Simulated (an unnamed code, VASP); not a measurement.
# Ir4Pt in VASP and in the unnamed code

```
Ir Pt
1.0
     2.75599    0.00003   -0.00057
    -1.37797    2.38665    0.00086
    -0.00468    0.00520   22.42517
Ir Pt
8 2
Direct
  0.33382 0.66722 0.39787
  0.33185 0.66664 0.89789
  0.33415 0.66783 0.19984
  0.33316 0.66537 0.69986
  0.66711 0.33400 0.10211
  0.66710 0.33220 0.60213
  0.66727 0.33483 0.30014
  0.66535 0.33216 0.80015
  0.99976 0.00061 0.00000
  0.00042 0.99914 0.50001
```

Change from the starting cell: cell x2, atoms moved at random (sigma 0.05 Å) and cell strained at random (1.5 %), then relaxed without symmetry.

Alike in both runs: functional PBE; k mesh 12 × 12 × 1; occupations gaussian, width 0.2 eV; no spin polarisation.

The unnamed code relaxed the structure, and its values are those at the end. VASP's run is a single point on that final structure, the one shown.

```csv
,VASP,unnamed code
version,VASP 6.6.1,unnamed code
potentials or method,"VASP PAW PBE potentials, release 64 (Ir, Pt)","scalar-relativistic, plane waves, PAW"
plane-wave cutoff (eV),520,420
valence electrons in the cell,92,172
```

VASP gave:

| Property | Result |
| --- | --- |
| gap on the k mesh at the Fermi level (eV) | none |
| pressure (GPa) | 0.3 |
| rms of the force components (eV/Å) | 0.017 |

**Question.** Estimate the unnamed code's values.

**Answer.** gap on the k mesh at the Fermi level (eV): none; pressure (GPa): 0.1; rms of the force components (eV/Å): 0.005.

A gap of «none» marks a metal or a gap that the smearing closes. With one functional, cell and mesh, what is left measures potentials, basis and numerics. VASP's potentials hold 92 valence electrons a cell and the unnamed code's 172, so a difference there can come from the potentials and not from the codes.

Spin-orbit coupling is off throughout.

How long it took:

|  | VASP | unnamed code |
| --- | --- | --- |
| wall time | not given | 7.2 min |
| run on | 1 core | 1 thread |
| processor | Intel Xeon Platinum 8259CL (Skylake/Cascade Lake) | Intel Xeon Platinum 8488C (Sapphire Rapids) |
| launch command | `mpirun -np 1 vasp_std > vasp.out` | `dft run input.yaml --threads 1 --pin off --max-ram 2560MiB --backend cpu --events-out ev --progress --plain --runs-dir out` |

Each run was timed once on a shared host, so it is rough. The unnamed code's time covers its whole relaxation, of 5 steps. The unnamed code was a development build. These times show the scale of the cost.
